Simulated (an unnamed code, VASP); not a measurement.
## WS2 in VASP and in the unnamed code

```
W S
1.0
     3.16994    0.00000    0.00000
    -1.58497    2.72000    0.00000
     0.00000    0.00000   12.49112
W S
2 4
Cartesian
  0.0000 1.8139 3.1228
  1.5850 0.9061 9.3683
  0.0000 1.8101 7.8007
  1.5850 0.9099 1.5552
  0.0000 1.8101 10.9359
  1.5850 0.9099 4.6904
```

Change from the starting cell: uniaxial_y strain -0.9%.

Alike in both runs: task single point; functional r2SCAN; k mesh 12 × 12 × 2; no spin polarisation.

```csv
,VASP,unnamed code
version,VASP 6.6.1,unnamed code
potentials or method,"VASP PAW PBE potentials, release 64 (W_sv, S)","plane waves, PAW"
plane-wave cutoff (eV),520,500
occupations,"gaussian, width 0.01 eV",fixed
valence electrons in the cell,52,52
```

|  | VASP | unnamed code | unnamed code less VASP |
| --- | --- | --- | --- |
| gap on the k mesh at the Fermi level (eV) | 1.17 | 1.16 | -0.012 |
| pressure (GPa) | 2.5 | 2.3 | -0.20 |
| traceless stress, the component that is largest in VASP (GPa) | 1.50 | 1.47 | -0.031 |
| rms of the force components (eV/Å) | 0.014 | 0.025 | +0.0109 |

VASP's potentials were made for PBE, not for r2SCAN. Atom by atom the forces differ by 0.011 eV/Å (rms over components).

Spin-orbit coupling is off throughout.

Time and hardware:

|  | VASP | unnamed code |
| --- | --- | --- |
| wall time | not given | 24 s |
| run on | 1 core | 4 threads |
| processor | virtual AMD Turin | Intel Xeon at 2.5 GHz (Skylake/Cascade Lake) |
| launch command | `mpirun -np 1 vasp_std > vasp.out` | `dft run input.yaml --threads 4 --pin off --max-ram 4608MiB --backend cpu --events-out ev --progress --plain --runs-dir out` |

Each run was timed once on a host shared with other jobs, which can slow it. A time includes anything else that the run computed. The unnamed code was a development build.
